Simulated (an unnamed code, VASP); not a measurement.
**Te in VASP and in the unnamed code**

The input INCAR:

```
PREC = Accurate ; ENCUT = 520
EDIFF = 1E-6 ; ISMEAR = -1
SIGMA = 0.1 ; LREAL = F
LASPH = T ; NELM = 80
ALGO = Normal ; ISIF = 2
LWAVE = F ; LCHARG = F
GGA = PE ; NBANDS = 13
```

KPOINTS

```
Automatic mesh
0
Gamma
  10 10 10
```

POSCAR

```
Te
1.0
    0.0000000000      3.2788292006      3.2788292006
    3.2788292006      0.0000000000      3.2788292006
    3.2788292006      3.2788292006      0.0000000000
Te
2
Direct
   -0.1250000000     -0.1250000000     -0.1250000000
    0.1250000000      0.1250000000      0.1250000000
```

Input for the unnamed code:

```yaml
crystal:
  lattice:
    - [0.0, 3.2788292006, 3.2788292006]
    - [3.2788292006, 0.0, 3.2788292006]
    - [3.2788292006, 3.2788292006, 0.0]
  atoms:
    - { symbol: Te, position: [-0.125, -0.125, -0.125] }
    - { symbol: Te, position: [0.125, 0.125, 0.125] }
kpoints:
  mp_grid: { grid: [10, 10, 10] }
  band_path:
    path:
      - [0.0, 0.0, 0.0]
      - [0.5, 0.0, 0.5]
      - [0.625, 0.25, 0.625]
      - [0.375, 0.375, 0.75]
      - [0.0, 0.0, 0.0]
      - [0.5, 0.5, 0.5]
      - [0.5, 0.25, 0.75]
      - [0.5, 0.0, 0.5]
    npoints: 8
scf:
  occupations: { method: fermi_dirac, width: 0.1 }
hamiltonian:
  xc: pbe
  pseudopotentials: { kind: paw }
output:
  forces: true
  stress: true
  eigenvalues: true
  populations: true
  dos: { projected: true, de: 0.2, e_range: [-14, 8] }
```

Change from the starting cell: volume scaled by 0.76, PAW files.

Alike in both runs: task single point; functional PBE; k mesh 10 × 10 × 10; occupations fermi-dirac, width 0.1 eV; no spin polarisation.

```csv
,VASP,unnamed code
version,VASP 6.6.1,unnamed code
potentials or method,"VASP PAW PBE potentials, release 64 (Te)","PAW with the unnamed code's default frozen-core files, scalar-relativistic"
plane-wave cutoff (eV),520,420
valence electrons in the cell,12,32
```

```tsv
	VASP	unnamed code	unnamed code less VASP
pressure (GPa)	13.1	13.1	-0.04
```

With one functional, cell and mesh, what is left measures potentials, basis and numerics. VASP's potentials hold 12 valence electrons a cell and the unnamed code's 32, so a difference there can come from the potentials and not from the codes.

Neither program's run includes spin-orbit coupling.

Time and hardware:

- unnamed code: 2.7 s of wall time on 1 thread of an Intel Xeon 6975P-C (Granite Rapids), started by `dft run input.yaml --threads 1 --pin off --max-ram 2048MiB --backend cpu --events-out ev --progress --plain --runs-dir out`.

Each run was timed once on a shared host, so it is rough. A time includes anything else that the run computed. The unnamed code was a development build. These times show the scale of the cost.
